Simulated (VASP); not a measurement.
Here is a VASP 6.6.1 calculation.

File INCAR:

```
SYSTEM = W8C8N
  PREC = Accurate
  ENCUT = 520
  EDIFF = 1E-7
  ISMEAR = -1
  SIGMA = 0.15
  LREAL = Auto
  LASPH = .True.
  NELM = 100
  ALGO = Normal
  ISIF = 2
  LWAVE = .False.
  LCHARG = .False.
  GGA = PE
  IVDW = 12
  IBRION = 2
  NSW = 45
  EDIFFG = -0.08
```

KPOINTS

```
Automatic mesh
0
Gamma
  2 2 2
  0 0 0
```

The input POSCAR:

```
W8C8N
1.0
   -2.8598000000     -4.9533190000      0.0000000000
    4.2897000000     -2.4766590000      0.0000000000
    0.0000000000      0.0000000000      5.6110000000
W C N
8 8 1
Direct
    0.7500000000      0.5000000000      0.0000000000
    0.7500000000      0.5000000000      0.5000000000
    0.5000000000      0.0000000000      0.0000000000
    0.5000000000      0.0000000000      0.5000000000
    0.2500000000      0.5000000000      0.0000000000
    0.2500000000      0.5000000000      0.5000000000
    0.0000000000      0.0000000000      0.0000000000
    0.0000000000      0.0000000000      0.5000000000
    0.5000000000      0.6666667000      0.2500000000
    0.5000000000      0.6666667000      0.7500000000
    0.2500000000      0.1666667000      0.2500000000
    0.2500000000      0.1666667000      0.7500000000
    0.0000000000      0.6666667000      0.2500000000
    0.0000000000      0.6666667000      0.7500000000
    0.7500000000      0.1666667000      0.2500000000
    0.7500000000      0.1666667000      0.7500000000
    0.7451076000      0.8330569000      0.6166101000
```

Potentials or basis: VASP PAW PBE potentials, release 64 (W_sv, C, N).

Command:

```sh
$ cat potpaw_PBE.64/W_sv/POTCAR potpaw_PBE.64/C/POTCAR potpaw_PBE.64/N/POTCAR > POTCAR
$ mpirun -np 1 vasp_std > vasp.out
```

Problem. Estimate the dispersion energy per atom.

Solution. -0.482 eV.

Problem. What does it give for the band gap on the k mesh?

Solution. Zero (an odd number of electrons rules out a gap without spin polarisation).

Forces in eV/Å, atoms in the order of the input:
```
W    0.008 -0.001 -0.035
W   -0.041  0.030  0.011
W   -0.001  0.006 -0.013
W   -0.010 -0.013  0.011
W   -0.011  0.012 -0.022
W    0.012  0.001  0.010
W   -0.005 -0.006 -0.015
W    0.007  0.020  0.014
C   -0.015 -0.020  0.007
C    0.008  0.017 -0.008
C    0.007 -0.010  0.024
C   -0.021  0.008 -0.026
C    0.017  0.024  0.009
C   -0.006 -0.010 -0.007
C   -0.012 -0.002  0.019
C    0.012 -0.010  0.005
N    0.049 -0.045  0.015
```

Caveat: the k points lie up to 0.63 Å⁻¹ apart, too coarse for converged energies and pressures of a metal; spin-orbit coupling is left out, which moves the levels of the heavy elements; an odd number of electrons without spin polarisation forces a metal; a magnetic or distorted state may lie lower; the relaxation stopped at a loose force limit of 0.08 eV/Å, so its end isn't a converged minimum.

Cost: the PBE+D3(BJ) relaxation behind this (17 atoms in its input) took 48 min (wall time) on one MPI rank of Intel Xeon Platinum 8259CL (Skylake/Cascade Lake). The host was shared with other jobs.
